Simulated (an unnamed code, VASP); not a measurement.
## One calculation of Y3Zr2F, two programs

```
Y Zr F
1.0
     3.42282    1.97617    3.65738
    -3.42282    1.97617    3.65738
     0.00000   -3.95233    3.65738
Y Zr F
3 2 1
Direct
  0.00000 0.50000 0.00000
  0.50000 0.00000 0.00000
  0.00000 0.00000 0.50000
  0.61302 0.61302 0.61302
  0.38698 0.38698 0.38698
  0.00000 0.00000 0.00000
```

Change from the starting cell: species swapped into the Zr2Al3Cr type (R-3m, No. 166).

Alike in both runs: functional PBE; k mesh 6 × 6 × 6; occupations gaussian, width 0.1 eV; no spin polarisation.

The unnamed code relaxed the structure, and its values are those at the end. VASP's run is a single point on that final structure, the one shown.

|  | VASP | unnamed code |
| --- | --- | --- |
| version | VASP 6.6.1 | unnamed code |
| potentials or method | VASP PAW PBE potentials, release 64 (Y_sv, Zr_sv, F) | scalar-relativistic, plane waves, PAW |
| plane-wave cutoff (eV) | 520 | 420 |
| valence electrons in the cell | 64 | 64 |

The unnamed code gave:

| Property | Result |
| --- | --- |
| gap on the k mesh at the Fermi level (eV) | none |
| pressure (GPa) | 0.0 |
| rms of the force components (eV/Å) | 0.003 |

Task: Which values does VASP return?

Result: gap on the k mesh at the Fermi level (eV): none; pressure (GPa): 0.0; rms of the force components (eV/Å): 0.013.

A gap of «none» marks a metal or a gap that the smearing closes.

Cost of the runs:

|  | unnamed code | VASP |
| --- | --- | --- |
| wall time | 270 s | not given |
| run on | 1 thread | 1 core |
| processor | Intel Xeon at 2.5 GHz (Skylake/Cascade Lake) | virtual AMD Turin |
| launch command | `dft run input.yaml --threads 1 --pin off --max-ram 2560MiB --backend cpu --events-out ev --progress --plain --runs-dir out` | `mpirun -np 1 vasp_std > vasp.out` |

Each run was timed once on a host shared with other jobs, which can slow it. The unnamed code's time covers its whole relaxation, of 12 steps. The unnamed code was a development build.
